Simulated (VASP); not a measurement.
# Mn (P6/mmm) in VASP: a series of runs

Mn is run at these levels: PBE; tasks: single point.

Everything below comes from runs of VASP 6.6.1. Logs are shortened: lines on timing, memory, paths and dates and some standing lists are left out, and cuts for length are marked.

**1. The cell of the first run**

Symmetry: P6/mmm, No. 191, hexagonal system. Conventional cell: a = 3.853 Å, b = 3.853 Å, c = 2.417 Å, α = 90.00°, β = 90.00°, γ = 120.00°. Within 3.2 Å of Mn (site symmetry 6/mmm) lie 14 Mn at 2.42 to 2.53 Å. Mn (site symmetry -6m2) has 11 Mn at 2.22 to 2.53 Å within 2.9 Å.

**2. Single point, PBE (volume scaled by 0.96)**

Input file INCAR:

```
ALGO = Normal
EDIFF = 1E-6
ENCUT = 520
GGA = PE
ISIF = 2
ISMEAR = -1
LASPH = T
LCHARG = T
LELF = T
LREAL = F
LVHAR = T
LWAVE = F
NBANDS = 26
NELM = 60
PREC = Accurate
SIGMA = 0.1
```

Input file KPOINTS:

```
k-points
0
Gamma
  12 12 17
```

Input file POSCAR:

```
Mn
1.0
    3.8534012852      0.0000000000      0.0000000000
   -1.9267006426      3.3371434040      0.0000000000
    0.0000000000      0.0000000000      2.4168706151
Mn
3
Direct
    0.0000000000      0.0000000000      0.0000000000
    0.3333333333      0.6666666667      0.5000000000
    0.6666666667      0.3333333333      0.5000000000
```

Potentials or basis: VASP PAW PBE potentials, release 64 (Mn_pv).

Started as:

```
$ cat potpaw_PBE.64/Mn_pv/POTCAR > POTCAR
$ mpirun -np 1 vasp_std > vasp.out
```

OUTCAR:

```text
EDIFF = 1E-6
   ENCUT = 520
   GGA = PE
   ISIF = 2
   ISMEAR = -1
   LASPH = T
   LREAL = F
   NELM = 60
   PREC = Accurate

 ion  position               nearest neighbor table
   1  0.000  0.000  0.000-   2 2.53   3 2.53   2 2.53   3 2.53   3 2.53   3 2.53   2 2.53   2 2.53
                             3 2.53   3 2.53   2 2.53   2 2.53
   2  0.333  0.667  0.500-   3 2.22   3 2.22   3 2.22   1 2.53   1 2.53   1 2.53   1 2.53   1 2.53
                             1 2.53
   3  0.667  0.333  0.500-   2 2.22   2 2.22   2 2.22   1 2.53   1 2.53   1 2.53   1 2.53   1 2.53
                             1 2.53

  LATTYP: Found a hexagonal cell.
 ALAT       =     3.8534012852
 C/A-ratio  =     0.6272044971

  Lattice vectors:

 A1 = (   3.8534012852,   0.0000000000,   0.0000000000)
 A2 = (  -1.9267006426,   3.3371434040,   0.0000000000)
 A3 = (   0.0000000000,   0.0000000000,   2.4168706151)

Analysis of symmetry for initial positions (statically):
=====================================================================
 Subroutine PRICEL returns:
 Original cell was already a primitive cell.

 Routine SETGRP: Setting up the symmetry group for a
 hexagonal supercell.

 Subroutine GETGRP returns: Found 24 space group operations
 (whereof 24 operations were pure point group operations)
 out of a pool of 24 trial point group operations.

The static configuration has the point symmetry D_6h.

Analysis of symmetry for dynamics (positions and initial velocities):
=====================================================================
 Subroutine PRICEL returns:
 Original cell was already a primitive cell.

 Routine SETGRP: Setting up the symmetry group for a
 hexagonal supercell.

 Subroutine GETGRP returns: Found 24 space group operations
 (whereof 24 operations were pure point group operations)
 out of a pool of 24 trial point group operations.

The dynamic configuration has the point symmetry D_6h.

 Subroutine INISYM returns: Found 24 space group operations
 (whereof 24 operations are pure point group operations),
 and found     1 'primitive' translations

----------------------------------------------------------------------------------------

                                     Primitive cell

  volume of cell :      31.0794

  direct lattice vectors                    reciprocal lattice vectors
     3.853401285  0.000000000  0.000000000     0.259510995  0.149828743  0.000000000
    -1.926700643  3.337143404  0.000000000     0.000000000  0.299657485  0.000000000
[... 82 lines left out ...]
   LNONCOLLINEAR =      F non collinear calculations
   LSORBIT =      F    spin-orbit coupling
   LASPH  =      T    aspherical Exc in radial PAW
   ENCUT  =  520.0 eV  38.22 Ry    6.18 a.u.   7.16  7.16  4.49*2*pi/ulx,y,z
   NELM   =     60;   NELMIN=  2; NELMDL= -5     # of ELM steps
   EDIFF  = 0.1E-05   stopping-criterion for ELM
   LREAL  =      F    real-space projection
   EDIFFG = 0.1E-04   stopping-criterion for IOM
   NSW    =      0    number of steps for IOM
   IBRION =     -1    ionic relax: 0-MD 1-quasi-New 2-CG
   NFREE  =      0    steps in history (QN), initial steepest desc. (CG)
   ISIF   =      2    stress and relaxation
   ISYM   =      2    0-nonsym 1-usesym 2-fastsym
   POTIM  = 0.5000    time-step for ionic-motion
   TEBEG  =    0.0;   TEEND  =   0.0 temperature during run
   PSTRESS=    0.0 pullay stress
   NELECT =      39.0000    total number of electrons
   NUPDOWN=      -1.0000    fix difference up-down
   EMIN   =  10.00;   EMAX   =-10.00  energy-range for DOS
   EFERMI =   0.00;   METHOD = LEGACY
   ISMEAR =    -1;   SIGMA  =   0.10  broadening in eV -4-tet -1-fermi 0-gaus
   EFERMI_NEDOS =   21; number of points for ismear=-14 and -15
   IALGO  =     38    algorithm
   IMIX   =      4    mixing-type and parameters
     AMIX     =   0.40;   BMIX     =  1.00
     AMIX_MAG =   1.60;   BMIX_MAG =  1.00
  volume/ion in A,a.u.               =      10.36        69.91
  Fermi-wavevector in a.u.,A,eV,Ry     =   1.765789  3.336858 42.423123  3.118012
  Thomas-Fermi vector in A             =   2.833501
   LORBIT       =      0    0 simple, 1 ext, 2 COOP (PROOUT), +10 PAW based schemes
   GGA     = PE    functional components
   LHFCALC =     F    Hartree Fock is set to
   AEXX    =    0.0000 exact exchange contribution
   IVDW    =     0    specifies the selected vdW correction
   LEPSILON=     F    determine dielectric tensor
   LRPA    =     F    only Hartree local field effects (RPA)
 non-spin polarized calculation
  energy-cutoff  :      520.00
  volume of cell :       31.08
 maximum number of plane-waves:       857
 NGX is ok and might be reduce to    30
   NGX = 15   NGY = 15   NGZ =  9

 number of electron      39.0000084 magnetization

 Free energy of the ion-electron system (eV)
  ---------------------------------------------------
  ext. energy  EPLUGINS =         0.00000000
  ---------------------------------------------------
  free energy    TOTEN  =       -26.71052018 eV

  energy without entropy =      -26.60241271  energy(sigma->0) =      -26.65646644

 E-fermi :  10.9723     XC(G=0): -14.2277

 val. band max:       10.9716650440   @ k =   0.0000   0.0000   0.0588
 cond. band min:      10.9737343002   @ k =   0.0000   0.0000   0.0000
 fundamental gap:      0.0020692563
 Fermi energy:        10.9722904090

 k-point     1 :       0.0000    0.0000    0.0000
  band No.  band energies     occupation
      1     -37.3344      2.00000
      2     -37.3344      2.00000
      3     -36.9713      2.00000
      4     -36.9713      2.00000
      5     -36.8280      2.00000
      6     -36.6203      2.00000
[... 685 lines left out ...]
     25      12.7769      0.00000
     26      14.3496      0.00000

 [... further k-points ...]
[... 5 lines left out ...]
  --------------------------------------------------------------------------------------
  -------------------------------------------------------------------------------------
  Total        2.4364997      2.4364997      2.2729663      0.0000000      0.0000000      0.0000000
  in kB      125.6042776    125.6042776    117.1739492      0.0000000      0.0000000      0.0000000
  external PRESSURE =     122.7941681 kB  Pullay stress =       0.0000000 kB

 VOLUME and BASIS-vectors are now :
 -----------------------------------------------------------------------------
  energy-cutoff  :      520.00
  volume of cell :       31.08
      direct lattice vectors                 reciprocal lattice vectors
     3.853401285  0.000000000  0.000000000     0.259510995  0.149828743  0.000000000
    -1.926700643  3.337143404  0.000000000     0.000000000  0.299657485  0.000000000
     0.000000000  0.000000000  2.416870615     0.000000000  0.000000000  0.413758185

 POSITION                                       TOTAL-FORCE (eV/Angst)
 -----------------------------------------------------------------------------------
      0.00000      0.00000      0.00000         0.000000      0.000000      0.000000
     -0.00000      2.22476      1.20844         0.000000     -0.000000     -0.000000
      1.92670      1.11238      1.20844        -0.000000      0.000000      0.000000
 -----------------------------------------------------------------------------------
    total drift:                               -0.000000      0.000000      0.000000

  FREE ENERGIE OF THE ION-ELECTRON SYSTEM (eV)
  ---------------------------------------------------
  free  energy   TOTEN  =       -26.7105201794 eV

  energy  without entropy=      -26.6024127059  energy(sigma->0) =      -26.65646644
```

stdout:

```text
POSCAR found type information on POSCAR Mn
 POSCAR found :  1 types and       3 ions
 scaLAPACK will be used
 LDA part: xc-table for (Slater+PW92), standard interpolation
 POSCAR, INCAR and KPOINTS ok, starting setup
 FFT: planning ... GRIDC
 FFT: planning ... GRID_SOFT
 FFT: planning ... GRID
 WAVECAR not read
 entering main loop
```

Wall time 80 s (1 thread of Intel Xeon 6975P-C (Granite Rapids), shared host); peak memory 0.22 GiB.

Results:

```
Free energy : -26.7105 eV
Pressure    : 12.3 GPa
```

Caveat: the cell differs from its parent crystal (volume scaled by 0.96); the run has no spin polarisation.

**3. Single point, PBE**

This run uses another cell than the first one, of 10.79 Å³/atom, 1.042 times its volume.

Input file INCAR:

```
SYSTEM = Mn
PREC     = Accurate       ! precision mode
ENCUT    = 520            ! plane-wave cutoff, eV
EDIFF    = 1E-7           ! SCF threshold, eV
ISMEAR   = -1             ! smearing method
SIGMA    = 0.1            ! smearing width, eV
LREAL    = .FALSE.        ! projectors in reciprocal space
LASPH    = .TRUE.         ! aspherical terms in the spheres
NELM     = 100            ! most SCF steps
ALGO     = Normal         ! electronic algorithm
ISIF     = 2              ! what is computed and relaxed
LWAVE    = .FALSE.        ! write WAVECAR
LCHARG   = .FALSE.        ! write CHGCAR
GGA      = PE             ! functional
NBANDS   = 26             ! bands
```

Input file KPOINTS:

```
regular mesh
0
G
  12 12 17
  0 0 0
```

Input file POSCAR:

```
Mn
1.0
    3.9061941644      0.0000000000      0.0000000000
   -1.9530970822      3.3828633785      0.0000000000
    0.0000000000      0.0000000000      2.4499825464
Mn
3
Direct
    0.0000000000      0.0000000000      0.0000000000
    0.3333333333      0.6666666667      0.5000000000
    0.6666666667      0.3333333333      0.5000000000
```

Potentials or basis: VASP PAW PBE potentials, release 64 (Mn_pv).

Started as:

```
$ cat potpaw_PBE.64/Mn_pv/POTCAR > POTCAR
$ mpirun -np 1 vasp_std > vasp.out
```

It took 78 s on 1 thread of Intel Xeon 6975P-C (Granite Rapids), shared host; peak memory 0.22 GiB.

The run converged. Its results:

- Free energy: -26.7586 eV
- Pressure: 0.0 GPa

Levels at points of the mesh, in eV from the Fermi level:
```
           k point  band 17  band 18  band 19  band 20  band 21  band 22  band 23  band 24
(0.00, 0.00, 0.00)    -1.12    -0.54    -0.54    -0.09    -0.09     0.01     0.01     1.93
(0.50, 0.00, 0.00)    -1.13    -0.95     0.06     0.14     1.18     1.23     1.39     1.41
```

Caveat: the run has no spin polarisation.

**4. Single point, PBE (volume scaled by 1.04)**

Input file INCAR:

```
SYSTEM = Mn
ALGO = Normal ; EDIFF = 1E-6
ENCUT = 520 ; GGA = PE
ISIF = 2 ; ISMEAR = -1
LASPH = .TRUE. ; LCHARG = .TRUE.
LELF = .TRUE. ; LREAL = .FALSE.
LVHAR = .TRUE. ; LWAVE = .FALSE.
NBANDS = 26 ; NELM = 80
PREC = Accurate ; SIGMA = 0.1
```

Input file KPOINTS:

```
k-points
0
G
  12 12 17
  0 0 0
```

Input file POSCAR:

```
Mn
1.0
    3.9575973508      0.0000000000      0.0000000000
   -1.9787986754      3.4273798438      0.0000000000
    0.0000000000      0.0000000000      2.4822228561
Mn
3
Direct
    0.0000000000      0.0000000000      0.0000000000
    0.3333333333      0.6666666667      0.5000000000
    0.6666666667      0.3333333333      0.5000000000
```

Potentials or basis: VASP PAW PBE potentials, release 64 (Mn_pv).

Started as:

```
$ cat potpaw_PBE.64/Mn_pv/POTCAR > POTCAR
$ mpirun -np 1 vasp_std > vasp.out
```

OUTCAR:

```text
SYSTEM = Mn
   EDIFF = 1E-6
   ENCUT = 520
   GGA = PE
   ISIF = 2
   ISMEAR = -1
   LASPH = .TRUE.
   LREAL = .FALSE.
   NELM = 80
   PREC = Accurate

 ion  position               nearest neighbor table
   1  0.000  0.000  0.000-   2 2.60   3 2.60   2 2.60   3 2.60   3 2.60   3 2.60   2 2.60   2 2.60
                             3 2.60   3 2.60   2 2.60   2 2.60
   2  0.333  0.667  0.500-   3 2.28   3 2.28   3 2.28   1 2.60   1 2.60   1 2.60   1 2.60   1 2.60
                             1 2.60
   3  0.667  0.333  0.500-   2 2.28   2 2.28   2 2.28   1 2.60   1 2.60   1 2.60   1 2.60   1 2.60
                             1 2.60

  LATTYP: Found a hexagonal cell.
[... 894 lines left out ...]
  --------------------------------------------------------------------------------------
  -------------------------------------------------------------------------------------
  Total       -2.1046515     -2.1046515     -1.9644992      0.0000000      0.0000000      0.0000000
  in kB     -100.1511989   -100.1511989    -93.4819632      0.0000000      0.0000000      0.0000000
  external PRESSURE =     -97.9281204 kB  Pullay stress =       0.0000000 kB

 VOLUME and BASIS-vectors are now :
 -----------------------------------------------------------------------------
  energy-cutoff  :      520.00
  volume of cell :       33.67
      direct lattice vectors                 reciprocal lattice vectors
     3.957597351  0.000000000  0.000000000     0.252678560  0.145884035  0.000000000
    -1.978798675  3.427379844  0.000000000     0.000000000  0.291768069  0.000000000
     0.000000000  0.000000000  2.482222856     0.000000000  0.000000000  0.402864714

 POSITION                                       TOTAL-FORCE (eV/Angst)
 -----------------------------------------------------------------------------------
      0.00000      0.00000      0.00000        -0.000000      0.000000      0.000000
     -0.00000      2.28492      1.24111         0.000000      0.000000      0.000000
      1.97880      1.14246      1.24111         0.000000      0.000000      0.000000
 -----------------------------------------------------------------------------------
    total drift:                               -0.000000      0.000000      0.000000

  FREE ENERGIE OF THE ION-ELECTRON SYSTEM (eV)
  ---------------------------------------------------
  free  energy   TOTEN  =       -26.7178826004 eV

  energy  without entropy=      -26.5951577016  energy(sigma->0) =      -26.65652015
```

OSZICAR:

```text
N       E                     dE             d eps       ncg     rms          rms(c)
DAV:   1     0.432494471238E+03    0.43249E+03   -0.22759E+04  9276   0.205E+03
DAV:   2    -0.788988833311E+01   -0.44038E+03   -0.43040E+03  8958   0.552E+02
DAV:   3    -0.311769776517E+02   -0.23287E+02   -0.22441E+02  9498   0.143E+02
DAV:   4    -0.317033229494E+02   -0.52635E+00   -0.52231E+00  9796   0.219E+01
DAV:   5    -0.317126819201E+02   -0.93590E-02   -0.93566E-02  9488   0.308E+00    0.217E+01
DAV:   6    -0.277066430973E+02    0.40060E+01   -0.42852E+01  9322   0.645E+01    0.140E+01
DAV:   7    -0.363370719688E+02   -0.86304E+01   -0.69726E+01 11384   0.715E+01    0.415E+01
DAV:   8    -0.267724088897E+02    0.95647E+01   -0.49629E+01 10768   0.341E+01    0.312E+00
DAV:   9    -0.267480495779E+02    0.24359E-01   -0.48914E-01  9356   0.585E+00    0.167E+00
DAV:  10    -0.267214708063E+02    0.26579E-01   -0.18035E-01  9664   0.361E+00    0.867E-01
DAV:  11    -0.267182185304E+02    0.32523E-02   -0.11013E-02  9188   0.119E+00    0.300E-01
DAV:  12    -0.267179476728E+02    0.27086E-03   -0.10699E-03  9702   0.327E-01    0.152E-01
DAV:  13    -0.267179026435E+02    0.45029E-04   -0.10339E-04  9400   0.104E-01    0.537E-02
DAV:  14    -0.267178867584E+02    0.15885E-04   -0.32802E-05  9514   0.555E-02    0.234E-02
DAV:  15    -0.267178835103E+02    0.32481E-05   -0.69111E-06  7954   0.253E-02    0.887E-03
DAV:  16    -0.267178826004E+02    0.90996E-06   -0.81786E-07  4560   0.929E-03
   1 F= -.26717883E+02 E0= -.26656520E+02  d E =-.122725E+00
```

stdout:

```text
POSCAR found type information on POSCAR Mn
 POSCAR found :  1 types and       3 ions
 scaLAPACK will be used
 LDA part: xc-table for (Slater+PW92), standard interpolation
 POSCAR, INCAR and KPOINTS ok, starting setup
 FFT: planning ... GRIDC
 FFT: planning ... GRID_SOFT
 FFT: planning ... GRID
 WAVECAR not read
 entering main loop
```

It took 78 s on 1 thread of Intel Xeon 6975P-C (Granite Rapids), shared host; peak memory 0.22 GiB.

Results:

```yaml
Free_energy: -26.7179 eV
Pressure: -9.8 GPa
```

Stress tensor (GPa, compression positive):
```
-10.02   0.00   0.00
  0.00 -10.02   0.00
  0.00   0.00  -9.35
```

Levels at points of the mesh, in eV from the Fermi level:
| k point | band 16 | band 17 | band 18 | band 19 | band 20 | band 21 | band 22 | band 23 | band 24 | band 25 |
| --- | --- | --- | --- | --- | --- | --- | --- | --- | --- | --- |
| (0.00, 0.00, 0.00) | -1.63 | -1.07 | -0.51 | -0.51 | -0.08 | -0.08 | 0.01 | 0.01 | 1.82 | 1.82 |
| (0.50, 0.00, 0.00) | -1.43 | -1.08 | -0.89 | 0.06 | 0.14 | 1.11 | 1.16 | 1.31 | 1.34 | 1.35 |

Caveat: the cell differs from its parent crystal (volume scaled by 1.04); the run has no spin polarisation. Spin polarisation is off, so any magnetic state and its effect on volume and gap are missing.

**5. Single point, PBE (volume scaled by 1.08)**

Input file INCAR:

```
ALGO = Normal ; EDIFF = 1E-6
ENCUT = 520 ; GGA = PE
ISIF = 2 ; ISMEAR = -1
LASPH = True ; LCHARG = True
LELF = True ; LREAL = False
LVHAR = True ; LWAVE = False
NBANDS = 26 ; NELM = 60
PREC = Accurate ; SIGMA = 0.1
```

Input file KPOINTS:

```
k-points
0
Gamma
  12 12 17
```

Input file POSCAR:

```
Mn
1.0
    4.0076988385      0.0000000000      0.0000000000
   -2.0038494192      3.4707690049      0.0000000000
    0.0000000000      0.0000000000      2.5136467345
Mn
3
Direct
    0.0000000000      0.0000000000      0.0000000000
    0.3333333333      0.6666666667      0.5000000000
    0.6666666667      0.3333333333      0.5000000000
```

Started as:

```
$ cat potpaw_PBE.64/Mn_pv/POTCAR > POTCAR
$ mpirun -np 1 vasp_std > vasp.out
```

Run time: 91 s. Hardware: 1 thread of Intel Xeon 6975P-C (Granite Rapids), shared host; peak memory 0.23 GiB.

It converged, with:

```
Free energy : -26.6060 eV
Pressure    : -17.7 GPa
```

Stress tensor (GPa, compression positive):
```
-18.13   0.00   0.00
  0.00 -18.13   0.00
  0.00   0.00 -16.89
```

Levels at points of the mesh, in eV from the Fermi level:
| k point | band 16 | band 17 | band 18 | band 19 | band 20 | band 21 | band 22 | band 23 | band 24 | band 25 |
| --- | --- | --- | --- | --- | --- | --- | --- | --- | --- | --- |
| (0.00, 0.00, 0.00) | -1.56 | -1.02 | -0.48 | -0.48 | -0.07 | -0.07 | 0.01 | 0.01 | 1.72 | 1.72 |
| (0.50, 0.00, 0.00) | -1.35 | -1.03 | -0.84 | 0.06 | 0.13 | 1.04 | 1.10 | 1.24 | 1.27 | 1.28 |

Caveat: the cell differs from its parent crystal (volume scaled by 1.08); the run has no spin polarisation. Spin polarisation is off, so any magnetic state and its effect on volume and gap are missing.

**6. The runs side by side**

```csv
cell,gap on the mesh (eV),pressure (GPa)
"a = 3.853, b = 3.853, c = 2.417 Å, angles 90.0, 90.0, 120.0°, 3 atoms",none,12.3
"a = 3.906, b = 3.906, c = 2.450 Å, angles 90.0, 90.0, 120.0°, 3 atoms",none,0.0
"a = 3.958, b = 3.958, c = 2.482 Å, angles 90.0, 90.0, 120.0°, 3 atoms",none,-9.8
"a = 4.008, b = 4.008, c = 2.514 Å, angles 90.0, 90.0, 120.0°, 3 atoms",none,-17.7
```

Alike in all rows: task single point; level PBE; potentials or basis VASP PAW PBE potentials, release 64 (Mn_pv); no spin polarisation; k mesh 12 × 12 × 17; cutoff (eV) 520; smearing fermi-dirac 0.1 eV.

Caveats: the run has no spin polarisation.

Total energies depend on the potentials used, so only differences within one code and one set of settings carry meaning.
